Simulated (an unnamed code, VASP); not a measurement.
**Sn3O2 in VASP and in the unnamed code**

```
Sn O
1.0
     2.81285    1.62400    7.15278
    -2.81285    1.62400    7.15278
     0.00000   -3.24800    7.15278
Sn O
6 4
Direct
  0.08281 0.41719 0.75000
  0.75000 0.08281 0.41719
  0.41719 0.75000 0.08281
  0.91719 0.58281 0.25000
  0.25000 0.91719 0.58281
  0.58281 0.25000 0.91719
  0.81050 0.81050 0.81050
  0.68950 0.68950 0.68950
  0.18950 0.18950 0.18950
  0.31050 0.31050 0.31050
```

Alike in both runs: functional PBE; k mesh 3 × 3 × 3; occupations gaussian, width 0.1 eV; no spin polarisation.

The unnamed code relaxed the structure, and its values are those at the end. VASP's run is a single point on that final structure, the one shown.

|  | VASP | unnamed code |
| --- | --- | --- |
| version | VASP 6.6.1 | unnamed code |
| potentials or method | VASP PAW PBE potentials, release 64 (Sn_d, O) | scalar-relativistic, plane waves, PAW |
| plane-wave cutoff (eV) | 520 | 420 |
| valence electrons in the cell | 108 | 108 |

The unnamed code gave:

| Item | Value |
| --- | --- |
| gap on the k mesh at the Fermi level (eV) | none |
| pressure (GPa) | 0.0 |
| rms of the force components (eV/Å) | 0.007 |

Question: Which values does VASP return?

Answer: gap on the k mesh at the Fermi level (eV): none; pressure (GPa): 0.1; rms of the force components (eV/Å): 0.021.

A gap of «none» marks a metal or a gap that the smearing closes.

The k mesh is coarse, so the values compare programs but aren't converged.

How long it took:

|  | VASP | unnamed code |
| --- | --- | --- |
| wall time | not given | 103 s |
| run on | 1 core | 1 thread |
| processor | Intel Xeon 6975P-C (Granite Rapids) | Intel Xeon Platinum 8375C (Ice Lake) |
| launch command | `mpirun -np 1 vasp_std > vasp.out` | `dft run input.yaml --threads 1 --pin off --max-ram 2560MiB --backend cpu --events-out ev --progress --plain --runs-dir out` |

Each time is that of a single run on a host shared with other jobs, which can slow it. The unnamed code's time covers its whole relaxation, of 19 steps. The unnamed code was a development build. These times show the scale of the cost.
